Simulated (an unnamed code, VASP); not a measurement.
**YTl2OsC6N6: VASP beside the unnamed code**

File INCAR:

```
SYSTEM = YTl2OsC6N6
  PREC = Accurate
  ENCUT = 600
  EDIFF = 1E-7
  ISMEAR = 0
  SIGMA = 0.1
  LREAL = Auto
  LASPH = .True.
  NELM = 150
  ALGO = Normal
  ISIF = 3
  LWAVE = .False.
  LCHARG = .False.
  ISPIN = 2
  MAGMOM = 0 0 0 1 0 0 0 0 0 0 0 0 0 0 0 0
  LORBIT = 11
  LMAXMIX = 4
  GGA = PE
  IBRION = 2
  NSW = 90
  EDIFFG = -0.04
  KPAR = 4
```

Contents of KPOINTS:

```
regular mesh
0
Gamma
  4 4 4
  0 0 0
```

The input POSCAR:

```
YTl2OsC6N6
1.0
    0.0000000000      5.2760000000      5.2760000000
    5.2760000000      0.0000000000      5.2760000000
    5.2760000000      5.2760000000      0.0000000000
Y Tl Os C N
1 2 1 6 6
Direct
    0.5000000000      0.5000000000      0.5000000000
    0.2500000000      0.2500000000      0.2500000000
    0.7500000000      0.7500000000      0.7500000000
    0.0000000000      0.0000000000      0.0000000000
    0.8203184200      0.1796815800      0.1796815800
    0.1796815800      0.8203184200      0.1796815800
    0.1796815800      0.1796815800      0.8203184200
    0.1796815800      0.8203184200      0.8203184200
    0.8203184200      0.1796815800      0.8203184200
    0.8203184200      0.8203184200      0.1796815800
    0.7094389700      0.2905610300      0.2905610300
    0.2905610300      0.7094389700      0.2905610300
    0.2905610300      0.2905610300      0.7094389700
    0.2905610300      0.7094389700      0.7094389700
    0.7094389700      0.2905610300      0.7094389700
    0.7094389700      0.7094389700      0.2905610300
```

Input for the unnamed code:

```yaml
crystal:
  lattice:
    - [0.0, 5.276, 5.276]
    - [5.276, 0.0, 5.276]
    - [5.276, 5.276, 0.0]
  atoms:
    - { symbol: "Y", position: [0.5, 0.5, 0.5] }
    - { symbol: Tl, position: [0.25, 0.25, 0.25] }
    - { symbol: Tl, position: [0.75, 0.75, 0.75] }
    - { symbol: Os, position: [0.0, 0.0, 0.0], spin: 1.0 }
    - { symbol: C, position: [0.82031842, 0.17968158, 0.17968158] }
    - { symbol: C, position: [0.17968158, 0.82031842, 0.17968158] }
    - { symbol: C, position: [0.17968158, 0.17968158, 0.82031842] }
    - { symbol: C, position: [0.17968158, 0.82031842, 0.82031842] }
    - { symbol: C, position: [0.82031842, 0.17968158, 0.82031842] }
    - { symbol: C, position: [0.82031842, 0.82031842, 0.17968158] }
    - { symbol: "N", position: [0.70943897, 0.29056103, 0.29056103] }
    - { symbol: "N", position: [0.29056103, 0.70943897, 0.29056103] }
    - { symbol: "N", position: [0.29056103, 0.29056103, 0.70943897] }
    - { symbol: "N", position: [0.29056103, 0.70943897, 0.70943897] }
    - { symbol: "N", position: [0.70943897, 0.29056103, 0.70943897] }
    - { symbol: "N", position: [0.70943897, 0.70943897, 0.29056103] }
basis:
  ecutwfc: 420
kpoints:
  mp_grid: { grid: [4, 4, 4] }
hamiltonian:
  xc: pbe
scf:
  occupations: { method: gaussian, width: 0.1 }
  lower_state_search: "off"
output:
  forces: true
  stress: true
  eigenvalues: true
  populations: true
magnetization:
  spin_polarized: true
relax:
  adjacent_minimum: "off"
  f_tol: 0.04
  max_steps: 70
  cell: { stress_tol: 0.4 }
```

Alike in both runs: task relaxation of cell and atoms; functional PBE; k mesh 4 × 4 × 4; occupations gaussian, width 0.1 eV; collinear spin.

```csv
,VASP,unnamed code
version,VASP 6.6.1,unnamed code
potentials or method,"VASP PAW PBE potentials, release 64 (Y_sv, Tl_d, Os, C, N), cutoff 600 eV","scalar-relativistic, plane waves, PAW"
valence electrons in the cell,99,107
```

The unnamed code gave:

```
gap on the k mesh at the Fermi level, each at its own relaxed structure (eV) : none
net moment per atom (μB)                                                     : 0.00
relaxed volume (Å³/atom)                                                     : 21.34
relaxed cell length with the largest relative difference (Å)                 : 7.845
```

What did VASP give for the same quantities?

gap on the k mesh at the Fermi level, each at its own relaxed structure (eV): none; net moment per atom (μB): 0.00; relaxed volume (Å³/atom): 21.44; relaxed cell length with the largest relative difference (Å): 7.858.

A gap of «none» marks a metal or a gap that the smearing closes. VASP's potentials hold 99 valence electrons a cell and the unnamed code's 107, so a difference there can come from the potentials and not from the codes. The unnamed code's warnings: seeded moment not kept.

Spin-orbit coupling is off throughout. Noted on VASP's run: the standard files for N, O and F lose accuracy on very short bonds; the volume moved by over 15 %.

Cost of the runs:

- unnamed code: 140 s of wall time on 1 thread of an Intel Xeon Platinum 8488C (Sapphire Rapids), started by `dft run input.yaml --threads 1 --pin off --max-ram 2560MiB --backend cpu --events-out ev --progress --plain --runs-dir out`.

Each time is that of a single run on a host shared with other jobs, which can slow it. The unnamed code's time covers its whole relaxation, of 7 steps. The unnamed code was a development build.
